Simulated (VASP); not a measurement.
# ZnO in VASP: single point with PBEsol

Aim: the single point of ZnO with PBEsol.

Program: VASP 6.6.1. These are calculated values, not measurements. Logs are shortened: lines on timing, memory, paths and dates and some standing lists are left out, and cuts for length are marked.

## (1) The cell of the first run

The cell holds a slab with vacuum, 72 atoms: a = 9.750 Å, b = 10.414 Å, c = 22.067 Å, α = 90.00°, β = 90.00°, γ = 90.00°.

## (2) Single point, PBEsol

The input, INCAR:

```
PREC     = Accurate       # precision mode
ENCUT    = 520            # plane-wave cutoff, eV
EDIFF    = 1E-6           # SCF threshold, eV
ISMEAR   = 0              # smearing method
SIGMA    = 0.03           # smearing width, eV
LREAL    = Auto         
LASPH    = True           # aspherical terms in the spheres
NELM     = 120            # most SCF steps
ALGO     = Normal         # electronic algorithm
ISIF     = 2              # what is computed and relaxed
LWAVE    = False          # write WAVECAR
LCHARG   = False          # write CHGCAR
GGA      = PS             # functional
NBANDS   = 366            # bands
GGA_COMPAT= False        
NELMDL   = -8
```

The input, KPOINTS:

```
Automatic mesh
0
Gamma
  1 1 1
```

The input, POSCAR:

```
ZnO
1.0
    9.7500000000      0.0000000000      0.0000000000
    0.0000000000     10.4140000000      0.0000000000
    0.0000000000      0.0000000000     22.0673593120
Zn O
36 36
Direct
    0.1666666700      0.0000000000      0.1132895000
    0.0000000000      0.2500000000      0.1558045100
    0.0001613200      0.0016390400      0.2429194000
    0.1667947800      0.2531852600      0.2822874300
    0.1670036900      0.0030202600      0.3745814600
    0.0003200200      0.2713582100      0.3987704500
    0.1666666700      0.5000000000      0.1132895000
    0.0000000000      0.7500000000      0.1558045100
   -0.0000291000      0.5017132200      0.2428930700
    0.1666476700      0.7530378900      0.2823334600
    0.1665106400      0.5029623800      0.3745865600
   -0.0000465300      0.7718008500      0.3988193700
    0.5000000000      0.0000000000      0.1132895000
    0.3333333300      0.2500000000      0.1558045100
    0.3334169900      0.0016655200      0.2429241600
    0.5001008200      0.2530229500      0.2823189100
    0.5002908600      0.0029729600      0.3745658900
    0.3336661900      0.2716350800      0.3987790900
    0.5000000000      0.5000000000      0.1132895000
    0.3333333300      0.7500000000      0.1558045100
    0.3333203600      0.5016731400      0.2429297700
    0.5000188200      0.7531793000      0.2822598500
    0.4999092900      0.5030733100      0.3745417500
    0.3332352400      0.7714988700      0.3987673100
    0.8333333300      0.0000000000      0.1132895000
    0.6666666700      0.2500000000      0.1558045100
    0.6667883100      0.0017135800      0.2428843400
    0.8334851700      0.2531083500      0.2823319500
    0.8334722500      0.0029844400      0.3745328200
    0.6668929900      0.2718071700      0.3987921400
    0.8333333300      0.5000000000      0.1132895000
    0.6666666700      0.7500000000      0.1558045100
    0.6666237200      0.5016048800      0.2429162500
    0.8332873300      0.7531061800      0.2823075900
    0.8333643400      0.5029846500      0.3745413300
    0.6666156400      0.7714320100      0.3987899700
    0.1666666700      0.1885000000      0.1132895000
    0.0000000000      0.4385000000      0.1558045100
    0.0001185300      0.1912969100      0.2428447800
    0.1666286700      0.4430606300      0.2850445900
    0.1669924900      0.1931475100      0.3702835500
   -0.0000999000      0.4471426100      0.4136224400
    0.1666666700      0.6885000000      0.1132895000
    0.0000000000      0.9385000000      0.1558045100
   -0.0000093200      0.6913353300      0.2428397400
    0.1667895700      0.9429719100      0.2850710800
    0.1665281300      0.6931238900      0.3703469000
    0.0002390400      0.9475964300      0.4136164000
    0.5000000000      0.1885000000      0.1132895000
    0.3333333300      0.4385000000      0.1558045100
    0.3334204300      0.1913024500      0.2428379200
    0.4999778800      0.4429492600      0.2850454300
    0.5003002900      0.1931563300      0.3703236700
    0.3332517500      0.4474103300      0.4135946300
    0.5000000000      0.6885000000      0.1132895000
    0.3333333300      0.9385000000      0.1558045100
    0.3333471400      0.6913200800      0.2428432500
    0.5001350700      0.9430666100      0.2850318200
    0.4999566700      0.6931852600      0.3702569600
    0.3336410200      0.9472834500      0.4136235200
    0.8333333300      0.1885000000      0.1132895000
    0.6666666700      0.4385000000      0.1558045100
    0.6667967700      0.1913576300      0.2428427400
    0.8333269500      0.4430171400      0.2850238500
    0.8334482600      0.1931555100      0.3703204200
    0.6666219100      0.4475809500      0.4136404000
    0.8333333300      0.6885000000      0.1132895000
    0.6666666700      0.9385000000      0.1558045100
    0.6666756300      0.6912693400      0.2428371400
    0.8334448600      0.9430159200      0.2850120800
    0.8334271900      0.6931623300      0.3703152200
    0.6669254800      0.9472236900      0.4136313500
```

Potentials or basis: VASP PAW PBE potentials, release 64 (Zn, O).

Command:

```bash
$ cat potpaw_PBE.64/Zn/POTCAR potpaw_PBE.64/O/POTCAR > POTCAR
$ mpirun -np 1 vasp_gam > vasp.out
```

OUTCAR:

```text
PREC = Accurate
   ENCUT = 520
   EDIFF = 1E-6
   ISMEAR = 0
   LREAL = Auto
   LASPH = True
   NELM = 120
   ISIF = 2
   GGA = PS
   NELMDL = -8

 ion  position               nearest neighbor table
   1  0.167  0.000  0.113-  37 1.96  56 1.98  44 1.98
   2  0.000  0.250  0.156-  38 1.96  37 1.98  61 1.98  39 2.02
   3  0.000  0.002  0.243-  70 1.97  46 1.97  39 1.98  44 2.03
   4  0.167  0.253  0.282-  51 1.95  39 1.95  40 1.98  41 2.04   6 3.05
   5  0.167  0.003  0.375-  48 1.93  60 1.93  41 1.98  46 2.07  24 2.95  12 2.96
   6  0.000  0.271  0.399-  42 1.86  41 1.92  65 1.92  11 2.95  35 2.96   4 3.05  28 3.05
   7  0.167  0.500  0.113-  43 1.96  50 1.98  38 1.98
   8  0.000  0.750  0.156-  44 1.96  43 1.98  67 1.98  45 2.02
   9  1.000  0.502  0.243-  64 1.97  40 1.97  45 1.97  38 2.03
  10  0.167  0.753  0.282-  45 1.95  57 1.95  46 1.98  47 2.04  24 3.05  12 3.05
  11  0.167  0.503  0.375-  54 1.93  42 1.93  47 1.98  40 2.07   6 2.95  18 2.96
  12  1.000  0.772  0.399-  48 1.86  71 1.92  47 1.92  29 2.95   5 2.96  10 3.05  34 3.05
  13  0.500  0.000  0.113-  49 1.96  56 1.98  68 1.98
  14  0.333  0.250  0.156-  50 1.96  37 1.98  49 1.98  51 2.02
  15  0.333  0.002  0.243-  46 1.97  58 1.97  51 1.97  56 2.03
  16  0.500  0.253  0.282-  63 1.95  51 1.95  52 1.98  53 2.04  18 3.05  30 3.05
  17  0.500  0.003  0.375-  60 1.93  72 1.93  53 1.98  58 2.07  36 2.95  24 2.96
  18  0.334  0.272  0.399-  54 1.86  53 1.92  41 1.92  23 2.95  11 2.96  16 3.05
  19  0.500  0.500  0.113-  55 1.96  50 1.98  62 1.98
  20  0.333  0.750  0.156-  56 1.96  43 1.98  55 1.98  57 2.02
  21  0.333  0.502  0.243-  40 1.97  52 1.97  57 1.97  50 2.03
  22  0.500  0.753  0.282-  57 1.95  69 1.95  58 1.98  59 2.04  36 3.05
  23  0.500  0.503  0.375-  54 1.93  66 1.93  59 1.98  52 2.07  18 2.95  30 2.96
  24  0.333  0.771  0.399-  60 1.86  47 1.92  59 1.92   5 2.95  17 2.96  10 3.05
  25  0.833  0.000  0.113-  61 1.96  68 1.98  44 1.98
  26  0.667  0.250  0.156-  62 1.96  61 1.98  49 1.98  63 2.02
  27  0.667  0.002  0.243-  70 1.97  58 1.97  63 1.97  68 2.03
  28  0.833  0.253  0.282-  39 1.95  63 1.95  64 1.98  65 2.04  30 3.05   6 3.05
  29  0.833  0.003  0.375-  72 1.93  48 1.93  65 1.98  70 2.07  12 2.95  36 2.96
  30  0.667  0.272  0.399-  66 1.86  65 1.92  53 1.92  35 2.95  23 2.96  28 3.05  16 3.05
  31  0.833  0.500  0.113-  67 1.96  62 1.98  38 1.98
  32  0.667  0.750  0.156-  68 1.96  67 1.98  55 1.98  69 2.02
  33  0.667  0.502  0.243-  52 1.97  64 1.97  69 1.98  62 2.03
  34  0.833  0.753  0.282-  69 1.95  45 1.95  70 1.98  71 2.04  36 3.05  12 3.05
  35  0.833  0.503  0.375-  42 1.93  66 1.93  71 1.98  64 2.07  30 2.95   6 2.96
  36  0.667  0.771  0.399-  72 1.86  59 1.92  71 1.92  17 2.95  29 2.96  34 3.05  22 3.05
  37  0.167  0.188  0.113-   1 1.96  14 1.98   2 1.98
  38  0.000  0.438  0.156-   2 1.96   7 1.98  31 1.98   9 2.03
  39  0.000  0.191  0.243-  28 1.95   4 1.95   3 1.98   2 2.02
[... 19 lines left out ...]
  59  0.500  0.693  0.370-  36 1.92  24 1.92  23 1.98  22 2.04
  60  0.334  0.947  0.414-  24 1.86   5 1.93  17 1.93
  61  0.833  0.188  0.113-  25 1.96  26 1.98   2 1.98
  62  0.667  0.438  0.156-  26 1.96  31 1.98  19 1.98  33 2.03
  63  0.667  0.191  0.243-  16 1.95  28 1.95  27 1.97  26 2.02
  64  0.833  0.443  0.285-  33 1.97   9 1.97  28 1.98  35 2.07
  65  0.833  0.193  0.370-  30 1.92   6 1.92  29 1.98  28 2.04
  66  0.667  0.448  0.414-  30 1.86  35 1.93  23 1.93
  67  0.833  0.688  0.113-  31 1.96  32 1.98   8 1.98
  68  0.667  0.938  0.156-  32 1.96  25 1.98  13 1.98  27 2.03
  69  0.667  0.691  0.243-  34 1.95  22 1.95  33 1.98  32 2.02
  70  0.833  0.943  0.285-   3 1.97  27 1.97  34 1.98  29 2.07
  71  0.833  0.693  0.370-  12 1.92  36 1.92  35 1.98  34 2.04
  72  0.667  0.947  0.414-  36 1.86  29 1.93  17 1.93

  LATTYP: Found a simple orthorhombic cell.
 ALAT       =     9.7500000000
 B/A-ratio  =     1.0681025641
 C/A-ratio  =     2.2633189038

  Lattice vectors:

 A1 = (   9.7500000000,   0.0000000000,   0.0000000000)
 A2 = (   0.0000000000,  10.4140000000,   0.0000000000)
 A3 = (   0.0000000000,   0.0000000000,  22.0673593120)

Analysis of symmetry for initial positions (statically):
=====================================================================
 Subroutine PRICEL returns:
 Original cell was already a primitive cell.

 Routine SETGRP: Setting up the symmetry group for a
[... 219 lines left out ...]
   number of dos      NEDOS =    301   number of ions     NIONS =     72
   total plane-waves  NPLWV = ******
   dimension x,y,z NGX =    80 NGY =   80 NGZ =  168
   dimension x,y,z NGXF=   160 NGYF=  160 NGZF=  336
   ions per type =              36  36
   NGX,Y,Z   is equivalent  to a cutoff of  13.64, 12.77, 12.66 a.u.
   NGXF,Y,Z  is equivalent  to a cutoff of  27.28, 25.54, 25.31 a.u.
 SYSTEM =  unknown system
   PREC   = accura    normal or accurate (medium, high low for compatibility)
   ISTART =      0    job   : 0-new  1-cont  2-samecut
   ICHARG =      2    charge: 1-file 2-atom 10-const
   ISPIN  =      1    spin polarized calculation?
   LNONCOLLINEAR =      F non collinear calculations
   LSORBIT =      F    spin-orbit coupling
   LASPH  =      T    aspherical Exc in radial PAW
   ENCUT  =  520.0 eV  38.22 Ry    6.18 a.u.  18.13 19.36 41.03*2*pi/ulx,y,z
   NELM   =    120;   NELMIN=  2; NELMDL= -8     # of ELM steps
   EDIFF  = 0.1E-05   stopping-criterion for ELM
   LREAL  =      T    real-space projection
   EDIFFG = 0.1E-04   stopping-criterion for IOM
   NSW    =      0    number of steps for IOM
   IBRION =     -1    ionic relax: 0-MD 1-quasi-New 2-CG
   NFREE  =      0    steps in history (QN), initial steepest desc. (CG)
   ISIF   =      2    stress and relaxation
   ISYM   =      2    0-nonsym 1-usesym 2-fastsym
   POTIM  = 0.5000    time-step for ionic-motion
   TEBEG  =    0.0;   TEEND  =   0.0 temperature during run
   PSTRESS=    0.0 pullay stress
   NELECT =     648.0000    total number of electrons
   NUPDOWN=      -1.0000    fix difference up-down
   EMIN   =  10.00;   EMAX   =-10.00  energy-range for DOS
   EFERMI =   0.00;   METHOD = LEGACY
   ISMEAR =     0;   SIGMA  =   0.03  broadening in eV -4-tet -1-fermi 0-gaus
   EFERMI_NEDOS =   21; number of points for ismear=-14 and -15
   IALGO  =     38    algorithm
   IMIX   =      4    mixing-type and parameters
     AMIX     =   0.40;   BMIX     =  1.00
     AMIX_MAG =   1.60;   BMIX_MAG =  1.00
  volume/ion in A,a.u.               =      31.12       210.01
  Fermi-wavevector in a.u.,A,eV,Ry     =   1.082619  2.045853 15.946898  1.172064
  Thomas-Fermi vector in A             =   2.218665
   LORBIT       =      0    0 simple, 1 ext, 2 COOP (PROOUT), +10 PAW based schemes
   GGA     = PS    functional components
   LHFCALC =     F    Hartree Fock is set to
   AEXX    =    0.0000 exact exchange contribution
   IVDW    =     0    specifies the selected vdW correction
   LEPSILON=     F    determine dielectric tensor
   LRPA    =     F    only Hartree local field effects (RPA)
 non-spin polarized calculation
 Gauss-broadening in eV      SIGMA  =   0.03
  energy-cutoff  :      520.00
  volume of cell :     2240.64
 maximum number of plane-waves:     30177
 NGX is ok and might be reduce to    80
   NGX = 37   NGY = 39   NGZ = 83

 number of electron     648.0000098 magnetization

 Free energy of the ion-electron system (eV)
  ---------------------------------------------------
  ext. energy  EPLUGINS =         0.00000000
  ---------------------------------------------------
  free energy    TOTEN  =      -333.66944014 eV

  energy without entropy =     -333.66944014  energy(sigma->0) =     -333.66944014

 E-fermi :  -2.6937     XC(G=0):  -4.8404

 val. band max:       -2.8410199295   @ k =   0.0000   0.0000   0.0000
 cond. band min:      -2.1892980362   @ k =   0.0000   0.0000   0.0000
 fundamental gap:      0.6517218933
 Fermi energy:        -2.6936773062

 k-point     1 :       0.0000    0.0000    0.0000
  band No.  band energies     occupation
      1     -21.1239      2.00000
      2     -20.9749      2.00000
      3     -20.9003      2.00000
      4     -20.8331      2.00000
      5     -20.8315      2.00000
      6     -20.8181      2.00000
[... 328 lines left out ...]
    335       0.8000      0.00000
    336       0.9611      0.00000
 [bands above 336 left out]

------------------------ aborting loop because EDIFF is reached ----------------------------------------

  FORCE on cell =-STRESS in cart. coord.  units (eV):
  Direction    XX          YY          ZZ          XY          YZ          ZX
  --------------------------------------------------------------------------------------
  -------------------------------------------------------------------------------------
  Total       -3.9278503    -12.6069577    -20.1274865     -0.0004256     -3.5677889     -0.0301777
  in kB       -2.8086198     -9.0146387    -14.3922127     -0.0003043     -2.5511569     -0.0215787
  external PRESSURE =      -8.7384904 kB  Pullay stress =       0.0000000 kB

 VOLUME and BASIS-vectors are now :
 -----------------------------------------------------------------------------
  energy-cutoff  :      520.00
  volume of cell :     2240.64
      direct lattice vectors                 reciprocal lattice vectors
     9.750000000  0.000000000  0.000000000     0.102564103  0.000000000  0.000000000
     0.000000000 10.414000000  0.000000000     0.000000000  0.096024582  0.000000000
     0.000000000  0.000000000 22.067359312     0.000000000  0.000000000  0.045315798

 POSITION                                       TOTAL-FORCE (eV/Angst)
 -----------------------------------------------------------------------------------
      1.62500      0.00000      2.50000        -0.000221      1.225576      1.339501
      0.00000      2.60350      3.43819        -0.000010     -0.806093     -0.679447
      0.00157      0.01707      5.36059        -0.000334      0.017161     -0.010921
      1.62625      2.63667      6.22934        -0.002953      0.010166      0.028255
      1.62829      0.03145      8.26602        -0.000422     -0.033868      0.019605
      0.00312      2.82592      8.79981        -0.008144      0.072913     -0.161770
[... 64 lines left out ...]
      8.12592      7.21859      8.17188        -0.004171     -0.005467      0.014530
      6.50252      9.86439      9.12775        -0.003458     -0.046716     -0.175029
 -----------------------------------------------------------------------------------
    total drift:                               -0.004957      0.032461      0.032698

  FREE ENERGIE OF THE ION-ELECTRON SYSTEM (eV)
  ---------------------------------------------------
  free  energy   TOTEN  =      -333.6694401407 eV

  energy  without entropy=     -333.6694401407  energy(sigma->0) =     -333.66944014
```

Run time: 54 min. Hardware: 1 thread of Intel Xeon 8259CL, shared host; peak memory 1.8 GiB.

What came out:

```
Free energy            : -333.6694 eV
Largest force          : 1.816 eV/Å
Band gap on the k mesh : 0.65 eV
```

Forces in eV/Å, atoms in the order of the input:
```
Zn   0.000  1.226  1.340
Zn   0.000 -0.806 -0.679
Zn   0.000  0.017 -0.011
Zn  -0.003  0.010  0.028
Zn   0.000 -0.034  0.020
Zn  -0.008  0.073 -0.162
Zn   0.000  1.226  1.339
Zn   0.000 -0.805 -0.681
Zn   0.001  0.014 -0.010
Zn   0.001  0.015  0.026
Zn  -0.001 -0.033  0.021
Zn   0.000  0.070 -0.165
Zn  -0.001  1.225  1.339
Zn   0.000 -0.805 -0.680
Zn   0.000  0.017 -0.013
Zn   0.001  0.014  0.027
Zn   0.001 -0.034  0.025
Zn  -0.003  0.068 -0.164
Zn   0.000  1.225  1.340
Zn  -0.001 -0.805 -0.680
Zn   0.002  0.017 -0.014
Zn   0.001  0.011  0.031
Zn   0.004 -0.036  0.023
Zn   0.003  0.072 -0.162
Zn   0.001  1.226  1.339
Zn   0.001 -0.805 -0.679
Zn  -0.001  0.018 -0.009
Zn  -0.002  0.012  0.025
Zn  -0.001 -0.031  0.022
Zn   0.001  0.068 -0.163
Zn   0.000  1.226  1.339
Zn   0.001 -0.806 -0.680
Zn   0.000  0.020 -0.012
Zn   0.004  0.013  0.029
Zn   0.001 -0.031  0.022
Zn   0.005  0.072 -0.164
O    0.001 -0.595  0.290
O    0.000  0.156 -0.649
O    0.001  0.004  0.002
O    0.001  0.001 -0.015
O    0.006 -0.007  0.016
O    0.004 -0.042 -0.173
O    0.001 -0.595  0.290
O    0.001  0.156 -0.648
O    0.000  0.004  0.002
O    0.002 -0.002 -0.015
O    0.006 -0.005  0.014
O   -0.003 -0.049 -0.173
O    0.001 -0.596  0.290
O    0.000  0.157 -0.650
O   -0.001  0.002 -0.001
O   -0.001  0.005 -0.013
O   -0.004 -0.006  0.010
O    0.002 -0.048 -0.170
O    0.000 -0.595  0.290
O    0.002  0.157 -0.650
O   -0.005  0.002 -0.001
O   -0.001  0.004 -0.013
O    0.000 -0.005  0.009
O   -0.006 -0.046 -0.173
O    0.000 -0.595  0.290
O   -0.001  0.157 -0.653
O    0.002  0.001 -0.003
O    0.000  0.000 -0.012
O   -0.002 -0.005  0.014
O    0.000 -0.051 -0.175
O   -0.001 -0.595  0.290
O    0.000  0.156 -0.653
O    0.001  0.002 -0.002
O   -0.003  0.000 -0.012
O   -0.004 -0.005  0.015
O   -0.003 -0.047 -0.175
```

Levels at points of the mesh, in eV from the valence-band top:
| k point | band 322 | band 323 | band 324 | band 325 | band 326 | band 327 |
| --- | --- | --- | --- | --- | --- | --- |
| (0.00, 0.00, 0.00) | -0.24 | -0.15 | 0.00 | 0.65 | 1.76 | 2.28 |

Caveat: the k points lie up to 0.64 Å⁻¹ apart; there is no dipole correction, which matters where the two faces differ; semilocal functionals underestimate gaps, and a narrow one can read as zero; the PAW data sets were made with another functional, which shifts forces and pressure a little.
